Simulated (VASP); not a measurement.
# CsI in VASP: notebook

Runs on CsI. Level: PBEsol. Tasks: single point.

Everything below comes from runs of VASP 6.6.1. Logs are shortened: lines on timing, memory, paths and dates and some standing lists are left out, and cuts for length are marked.

**1. The cell of the first run**

Symmetry: Pm-3m, No. 221, cubic system. Conventional cell: a = 4.567 Å, b = 4.567 Å, c = 4.567 Å, α = 90.00°, β = 90.00°, γ = 90.00°. Cs (site symmetry m-3m) has 8 I at 3.95 Å and 6 Cs at 4.57 Å within 5.2 Å. I (site symmetry m-3m) has 8 Cs at 3.95 Å and 6 I at 4.57 Å within 5.2 Å.

**2. Single point, PBEsol**

Contents of INCAR:

```
  PREC = Accurate
  ENCUT = 500
  EDIFF = 1E-6
  ISMEAR = 0
  SIGMA = 0.02
  LREAL = False
  LASPH = True
  NELM = 120
  ALGO = Normal
  ISIF = 2
  LWAVE = False
  LCHARG = True
  GGA = PS
  LELF = True
  LVHAR = True
  NBANDS = 15
  GGA_COMPAT = False
```

Contents of KPOINTS:

```
Automatic mesh
0
Gamma
  4 4 4
```

Contents of POSCAR:

```
CsI
1.0
    4.5667000000      0.0000000000      0.0000000000
    0.0000000000      4.5667000000      0.0000000000
    0.0000000000      0.0000000000      4.5667000000
Cs I
1 1
Direct
    0.0000000000      0.0000000000      0.0000000000
    0.5000000000      0.5000000000      0.5000000000
```

Potentials or basis: VASP PAW PBE potentials, release 64 (Cs_sv, I).

On the command line:

```sh
> cat potpaw_PBE.64/Cs_sv/POTCAR potpaw_PBE.64/I/POTCAR > POTCAR
> mpirun -np 1 vasp_std > vasp.out
```

OUTCAR:

```text
PREC = Accurate
   ENCUT = 500
   EDIFF = 1E-6
   ISMEAR = 0
   LREAL = False
   LASPH = True
   NELM = 120
   ISIF = 2
   GGA = PS

 ion  position               nearest neighbor table
   1  0.000  0.000  0.000-
   2  0.500  0.500  0.500-

  LATTYP: Found a simple cubic cell.
 ALAT       =     4.5667000000

  Lattice vectors:

 A1 = (   4.5667000000,   0.0000000000,   0.0000000000)
 A2 = (   0.0000000000,   4.5667000000,   0.0000000000)
 A3 = (   0.0000000000,   0.0000000000,   4.5667000000)

Analysis of symmetry for initial positions (statically):
=====================================================================
 Subroutine PRICEL returns:
 Original cell was already a primitive cell.

 Routine SETGRP: Setting up the symmetry group for a
 simple cubic supercell.

 Subroutine GETGRP returns: Found 48 space group operations
 (whereof 48 operations were pure point group operations)
 out of a pool of 48 trial point group operations.

The static configuration has the point symmetry O_h .

Analysis of symmetry for dynamics (positions and initial velocities):
=====================================================================
 Subroutine PRICEL returns:
 Original cell was already a primitive cell.

 Routine SETGRP: Setting up the symmetry group for a
 simple cubic supercell.

 Subroutine GETGRP returns: Found 48 space group operations
 (whereof 48 operations were pure point group operations)
 out of a pool of 48 trial point group operations.

The dynamic configuration has the point symmetry O_h .

 Subroutine INISYM returns: Found 48 space group operations
 (whereof 48 operations are pure point group operations),
 and found     1 'primitive' translations

----------------------------------------------------------------------------------------

                                     Primitive cell

  volume of cell :      95.2374

  direct lattice vectors                    reciprocal lattice vectors
     4.566700000  0.000000000  0.000000000     0.218976504  0.000000000  0.000000000
     0.000000000  4.566700000  0.000000000     0.000000000  0.218976504  0.000000000
     0.000000000  0.000000000  4.566700000     0.000000000  0.000000000  0.218976504

  length of vectors
     4.566700000  4.566700000  4.566700000     0.218976504  0.218976504  0.218976504

  position of ions in fractional coordinates (direct lattice)
     0.000000000  0.000000000  0.000000000
     0.500000000  0.500000000  0.500000000

[... 71 lines left out ...]
   PSTRESS=    0.0 pullay stress
   NELECT =      16.0000    total number of electrons
   NUPDOWN=      -1.0000    fix difference up-down
   EMIN   =  10.00;   EMAX   =-10.00  energy-range for DOS
   EFERMI =   0.00;   METHOD = LEGACY
   ISMEAR =     0;   SIGMA  =   0.02  broadening in eV -4-tet -1-fermi 0-gaus
   EFERMI_NEDOS =   21; number of points for ismear=-14 and -15
   IALGO  =     38    algorithm
   IMIX   =      4    mixing-type and parameters
     AMIX     =   0.40;   BMIX     =  1.00
     AMIX_MAG =   1.60;   BMIX_MAG =  1.00
  volume/ion in A,a.u.               =      47.62       321.35
  Fermi-wavevector in a.u.,A,eV,Ry     =   0.903328  1.707043 11.102385  0.816002
  Thomas-Fermi vector in A             =   2.026641
   LORBIT       =      0    0 simple, 1 ext, 2 COOP (PROOUT), +10 PAW based schemes
   GGA     = PS    functional components
   LHFCALC =     F    Hartree Fock is set to
   AEXX    =    0.0000 exact exchange contribution
   IVDW    =     0    specifies the selected vdW correction
   LEPSILON=     F    determine dielectric tensor
   LRPA    =     F    only Hartree local field effects (RPA)
 non-spin polarized calculation
 Gauss-broadening in eV      SIGMA  =   0.02
  energy-cutoff  :      500.00
  volume of cell :       95.24
 maximum number of plane-waves:      2469
 NGX is ok and might be reduce to    36
   NGX = 17   NGY = 17   NGZ = 17

 number of electron      16.0000003 magnetization

 Free energy of the ion-electron system (eV)
  ---------------------------------------------------
  ext. energy  EPLUGINS =         0.00000000
  ---------------------------------------------------
  free energy    TOTEN  =        -5.76740880 eV

  energy without entropy =       -5.76740880  energy(sigma->0) =       -5.76740880

 E-fermi :   0.8482     XC(G=0):  -7.9514

 val. band max:        0.7020348560   @ k =   0.5000   0.5000   0.0000
 cond. band min:       4.4027700584   @ k =   0.0000   0.0000   0.0000
 fundamental gap:      3.7007352025
 Fermi energy:         0.8481696871

 k-point     1 :       0.0000    0.0000    0.0000
  band No.  band energies     occupation
      1     -19.6625      2.00000
      2      -9.9917      2.00000
      3      -6.3451      2.00000
      4      -6.3451      2.00000
      5      -6.3451      2.00000
      6       0.6112      2.00000
      7       0.6112      2.00000
      8       0.6112      2.00000
      9       4.4028      0.00000
     10       4.7786      0.00000
     11       4.7786      0.00000
     12       8.4423      0.00000
     13       8.4423      0.00000
     14       8.4423      0.00000
[... 149 lines left out ...]
      2      -9.7145      2.00000
      3      -6.6033      2.00000
      4      -6.6033      2.00000
      5      -6.6033      2.00000
      6      -0.6361      2.00000
      7      -0.6361      2.00000
      8      -0.6361      2.00000
      9       7.7555      0.00000
     10       7.7555      0.00000
     11       7.7555      0.00000
     12       8.5131      0.00000
     13       8.5131      0.00000
     14       8.5131      0.00000
     15      10.5403      0.00000

------------------------ aborting loop because EDIFF is reached ----------------------------------------

  FORCE on cell =-STRESS in cart. coord.  units (eV):
  Direction    XX          YY          ZZ          XY          YZ          ZX
  --------------------------------------------------------------------------------------
  -------------------------------------------------------------------------------------
  Total       -0.2400677     -0.2400677     -0.2400677      0.0000000      0.0000000      0.0000000
  in kB       -4.0386557     -4.0386557     -4.0386557      0.0000000      0.0000000      0.0000000
  external PRESSURE =      -4.0386557 kB  Pullay stress =       0.0000000 kB

 VOLUME and BASIS-vectors are now :
 -----------------------------------------------------------------------------
  energy-cutoff  :      500.00
  volume of cell :       95.24
      direct lattice vectors                 reciprocal lattice vectors
     4.566700000  0.000000000  0.000000000     0.218976504  0.000000000  0.000000000
     0.000000000  4.566700000  0.000000000     0.000000000  0.218976504  0.000000000
     0.000000000  0.000000000  4.566700000     0.000000000  0.000000000  0.218976504

 POSITION                                       TOTAL-FORCE (eV/Angst)
 -----------------------------------------------------------------------------------
      0.00000      0.00000      0.00000         0.000000      0.000000      0.000000
      2.28335      2.28335      2.28335         0.000000      0.000000      0.000000
 -----------------------------------------------------------------------------------
    total drift:                               -0.000000      0.000000      0.000000

  FREE ENERGIE OF THE ION-ELECTRON SYSTEM (eV)
  ---------------------------------------------------
  free  energy   TOTEN  =        -5.7674087984 eV

  energy  without entropy=       -5.7674087984  energy(sigma->0) =       -5.76740880
```

Run time: 26 s. Hardware: 1 thread of AMD EPYC 7R43 (Zen 3), shared host; peak memory 0.17 GiB.

What came out:

| Item | Value |
| --- | --- |
| Free energy | -5.7674 eV |
| Pressure | -0.4 GPa |
| Band gap on the k mesh | 3.70 eV (least direct gap 3.79 eV) |

Caveat: the PAW data sets were made with another functional, which shifts forces and pressure a little; spin-orbit coupling is left out, which moves the levels of the heavy elements. A k mesh can miss the band edges.

**3. Single point, PBEsol**

This run uses another cell than the first one, of 45.24 Å³/atom.

Contents of INCAR:

```
SYSTEM = CsI
  PREC = Accurate
  ENCUT = 500
  EDIFF = 1E-6
  ISMEAR = 0
  SIGMA = 0.02
  LREAL = .FALSE.
  LASPH = .TRUE.
  NELM = 120
  ALGO = Normal
  ISIF = 2
  LWAVE = .FALSE.
  LCHARG = .TRUE.
  GGA = PS
  LELF = .TRUE.
  LVHAR = .TRUE.
  NBANDS = 15
  GGA_COMPAT = .FALSE.
```

Contents of KPOINTS:

```
regular mesh
0
G
  4 4 4
  0 0 0
```

POSCAR: that of step 2 with these lines changed.

```diff
@@ -4,3 +4,3 @@
     0.0000000000      4.5667000000      0.0000000000
-    0.0000000000      0.0000000000      4.5667000000
+    0.0000000000      0.0000000000      4.3383650000
 Cs I
```

Potentials or basis: VASP PAW PBE potentials, release 64 (Cs_sv, I).

On the command line:

```sh
> cat potpaw_PBE.64/Cs_sv/POTCAR potpaw_PBE.64/I/POTCAR > POTCAR
> mpirun -np 1 vasp_std > vasp.out
```

Wall time 33 s (1 thread of AMD EPYC 7R43 (Zen 3), shared host); peak memory 0.15 GiB.

Results (log left out):

```
Free energy            : -5.7606 eV
Pressure               : 0.2 GPa
Band gap on the k mesh : 3.62 eV (least direct gap 3.70 eV)
```

Stress tensor (GPa, compression positive):
```
-0.10  0.00  0.00
 0.00 -0.10  0.00
 0.00  0.00  0.90
```

Levels at points of the mesh, in eV from the valence-band top:
| k point | band 6 | band 7 | band 8 | band 9 | band 10 | band 11 |
| --- | --- | --- | --- | --- | --- | --- |
| (0.00, 0.00, 0.00) | -0.33 | -0.33 | -0.07 | 3.62 | 3.74 | 3.96 |
| (0.50, 0.00, 0.00) | -1.89 | -0.58 | -0.24 | 4.84 | 6.28 | 6.60 |
| (0.50, 0.50, 0.00) | -1.06 | -1.06 | 0.00 | 3.88 | 4.90 | 6.19 |
| (0.00, 0.00, 0.50) | -1.94 | -0.51 | -0.51 | 4.99 | 6.46 | 6.46 |
| (0.50, 0.00, 0.50) | -1.17 | -1.03 | -0.24 | 3.96 | 4.53 | 5.64 |
| (0.50, 0.50, 0.50) | -1.71 | -1.61 | -1.61 | 6.94 | 6.94 | 7.25 |

Caveat: the PAW data sets were made with another functional, which shifts forces and pressure a little; spin-orbit coupling is left out, which moves the levels of the heavy elements. A k mesh can miss the band edges.

**4. Single point, PBEsol**

This run uses another cell than the first one, of 46.03 Å³/atom.

Contents of INCAR:

```
SYSTEM = CsI
PREC = Accurate
ENCUT = 500
EDIFF = 1E-6
ISMEAR = 0
SIGMA = 0.02
LREAL = .FALSE.
LASPH = .TRUE.
NELM = 120
ALGO = Normal
ISIF = 2
LWAVE = .FALSE.
LCHARG = .TRUE.
GGA = PS
LELF = .TRUE.
LVHAR = .TRUE.
NBANDS = 15
GGA_COMPAT = .FALSE.
```

Contents of KPOINTS:

```
Automatic mesh
0
G
  4 4 4
  0 0 0
```

POSCAR: that of step 3 with these lines changed.

```diff
@@ -4,3 +4,3 @@
     0.0000000000      4.5667000000      0.0000000000
-    0.0000000000      0.0000000000      4.3383650000
+    0.0000000000      0.0000000000      4.4144766667
 Cs I
```

On the command line:

```sh
> cat potpaw_PBE.64/Cs_sv/POTCAR potpaw_PBE.64/I/POTCAR > POTCAR
> mpirun -np 1 vasp_std > vasp.out
```

Run time: 31 s. Hardware: 1 thread of AMD EPYC 7R43 (Zen 3), shared host; peak memory 0.16 GiB.

It converged, with:

| Item | Value |
| --- | --- |
| Free energy | -5.7672 eV |
| Pressure | 0.0 GPa |
| Band gap on the k mesh | 3.67 eV (least direct gap 3.75 eV) |

Stress tensor (GPa, compression positive):
```
-0.21  0.00  0.00
 0.00 -0.21  0.00
 0.00  0.00  0.43
```

Levels at points of the mesh, in eV from the valence-band top:
```
           k point  band 6  band 7  band 8  band 9  band 10  band 11
(0.00, 0.00, 0.00)   -0.24   -0.24   -0.08    3.67     3.86     3.99
(0.50, 0.00, 0.00)   -1.78   -0.46   -0.24    4.95     6.33     6.62
(0.50, 0.50, 0.00)   -0.99   -0.99    0.00    3.97     4.87     6.14
(0.00, 0.00, 0.50)   -1.81   -0.41   -0.41    5.04     6.42     6.55
(0.50, 0.00, 0.50)   -1.06   -0.97   -0.15    4.02     4.63     5.79
(0.50, 0.50, 0.50)   -1.57   -1.51   -1.51    6.99     6.99     7.18
```

Caveat: the PAW data sets were made with another functional, which shifts forces and pressure a little; spin-orbit coupling is left out, which moves the levels of the heavy elements. A k mesh can miss the band edges.

**5. Single point, PBEsol**

This run uses another cell than the first one, of 46.83 Å³/atom.

Contents of INCAR:

```
SYSTEM = CsI
  ALGO = Normal
  EDIFF = 1E-6
  ENCUT = 500
  GGA = PS
  GGA_COMPAT = .False.
  ISIF = 2
  ISMEAR = 0
  LASPH = .True.
  LCHARG = .True.
  LELF = .True.
  LREAL = .False.
  LVHAR = .True.
  LWAVE = .False.
  NBANDS = 15
  NELM = 120
  PREC = Accurate
  SIGMA = 0.02
```

Contents of KPOINTS:

```
k-points
0
Gamma
  4 4 4
  0 0 0
```

POSCAR: that of step 4 with these lines changed.

```diff
@@ -4,3 +4,3 @@
     0.0000000000      4.5667000000      0.0000000000
-    0.0000000000      0.0000000000      4.4144766667
+    0.0000000000      0.0000000000      4.4905883333
 Cs I
```

On the command line:

```sh
> cat potpaw_PBE.64/Cs_sv/POTCAR potpaw_PBE.64/I/POTCAR > POTCAR
> mpirun -np 1 vasp_std > vasp.out
```

Wall time 36 s (1 thread of AMD EPYC 7R43 (Zen 3), shared host); peak memory 0.18 GiB.

The run converged. Its results:

| Item | Value |
| --- | --- |
| Free energy | -5.7693 eV |
| Pressure | -0.2 GPa |
| Band gap on the k mesh | 3.70 eV (least direct gap 3.78 eV) |

Stress tensor (GPa, compression positive):
```
-0.31  0.00  0.00
 0.00 -0.31  0.00
 0.00  0.00  0.00
```

Levels at points of the mesh, in eV from the valence-band top:
| k point | band 5 | band 6 | band 7 | band 8 | band 9 | band 10 | band 11 | band 12 |
| --- | --- | --- | --- | --- | --- | --- | --- | --- |
| (0.00, 0.00, 0.00) | -7.06 | -0.16 | -0.16 | -0.08 | 3.70 | 3.98 | 4.03 | 7.64 |
| (0.50, 0.00, 0.00) | -7.00 | -1.69 | -0.35 | -0.25 | 5.03 | 6.34 | 6.63 | 6.66 |
| (0.50, 0.50, 0.00) | -6.96 | -0.93 | -0.93 | 0.00 | 4.05 | 4.84 | 6.09 | 6.09 |
| (0.00, 0.00, 0.50) | -7.01 | -1.70 | -0.33 | -0.33 | 5.08 | 6.38 | 6.63 | 6.73 |
| (0.50, 0.00, 0.50) | -6.97 | -0.96 | -0.92 | -0.07 | 4.08 | 4.73 | 5.92 | 5.96 |
| (0.50, 0.50, 0.50) | -7.33 | -1.45 | -1.42 | -1.42 | 7.03 | 7.03 | 7.12 | 7.79 |

Caveat: the PAW data sets were made with another functional, which shifts forces and pressure a little; spin-orbit coupling is left out, which moves the levels of the heavy elements. A k mesh can miss the band edges.

**6. Single point, PBEsol**

This run uses another cell than the first one, of 48.41 Å³/atom.

Contents of INCAR:

```
PREC = Accurate
ENCUT = 500
EDIFF = 1E-6
ISMEAR = 0
SIGMA = 0.02
LREAL = F
LASPH = T
NELM = 120
ALGO = Normal
ISIF = 2
LWAVE = F
LCHARG = T
GGA = PS
LELF = T
LVHAR = T
NBANDS = 15
GGA_COMPAT = F
```

Contents of KPOINTS:

```
Automatic mesh
0
Gamma
  4 4 4
```

POSCAR: that of step 5 with these lines changed.

```diff
@@ -4,3 +4,3 @@
     0.0000000000      4.5667000000      0.0000000000
-    0.0000000000      0.0000000000      4.4905883333
+    0.0000000000      0.0000000000      4.6428116667
 Cs I
```

Potentials or basis: VASP PAW PBE potentials, release 64 (Cs_sv, I).

On the command line:

```sh
> cat potpaw_PBE.64/Cs_sv/POTCAR potpaw_PBE.64/I/POTCAR > POTCAR
> mpirun -np 1 vasp_std > vasp.out
```

It took 46 s on 1 thread of AMD EPYC 7R43 (Zen 3), shared host; peak memory 0.17 GiB.

It converged, with:

| Item | Value |
| --- | --- |
| Free energy | -5.7617 eV |
| Pressure | -0.6 GPa |
| Band gap on the k mesh | 3.62 eV (least direct gap 3.71 eV) |

Stress tensor (GPa, compression positive):
```
-0.47  0.00  0.00
 0.00 -0.47  0.00
 0.00  0.00 -0.77
```

Levels at points of the mesh, in eV from the valence-band top:
| k point | band 4 | band 5 | band 6 | band 7 | band 8 | band 9 | band 10 | band 11 | band 12 | band 13 |
| --- | --- | --- | --- | --- | --- | --- | --- | --- | --- | --- |
| (0.00, 0.00, 0.00) | -7.09 | -7.09 | -0.16 | -0.09 | -0.09 | 3.62 | 4.06 | 4.10 | 7.64 | 7.64 |
| (0.50, 0.00, 0.00) | -7.04 | -7.03 | -1.59 | -0.32 | -0.23 | 5.11 | 6.25 | 6.57 | 6.69 | 7.74 |
| (0.50, 0.50, 0.00) | -7.46 | -7.00 | -0.89 | -0.89 | -0.07 | 4.13 | 4.71 | 5.92 | 5.92 | 9.47 |
| (0.00, 0.00, 0.50) | -7.03 | -7.03 | -1.58 | -0.24 | -0.24 | 5.07 | 6.23 | 6.48 | 6.70 | 7.86 |
| (0.50, 0.00, 0.50) | -7.43 | -6.99 | -0.90 | -0.87 | 0.00 | 4.09 | 4.82 | 6.03 | 6.08 | 9.30 |
| (0.50, 0.50, 0.50) | -7.35 | -7.32 | -1.33 | -1.33 | -1.30 | 6.93 | 7.00 | 7.00 | 7.62 | 7.75 |

Caveat: the PAW data sets were made with another functional, which shifts forces and pressure a little; spin-orbit coupling is left out, which moves the levels of the heavy elements.

**7. Overview**

```tsv
cell	gap on the mesh (eV)	pressure (GPa)
a = 4.567 Å, 2 atoms	3.70	-0.4
a = 4.567, b = 4.567, c = 4.338 Å, 2 atoms	3.62	0.2
a = 4.567, b = 4.567, c = 4.414 Å, 2 atoms	3.67	0.0
a = 4.567, b = 4.567, c = 4.491 Å, 2 atoms	3.70	-0.2
a = 4.567, b = 4.567, c = 4.643 Å, 2 atoms	3.62	-0.6
```

Alike in all rows: task single point; level PBEsol; potentials or basis VASP PAW PBE potentials, release 64 (Cs_sv, I); no spin polarisation; k mesh 4 × 4 × 4; cutoff (eV) 500; smearing gaussian 0.02 eV.

Caveats: the PAW data sets were made with another functional, which shifts forces and pressure a little; spin-orbit coupling is left out, which moves the levels of the heavy elements.

Total energies depend on the potentials used, so only differences within one code and one set of settings carry meaning.
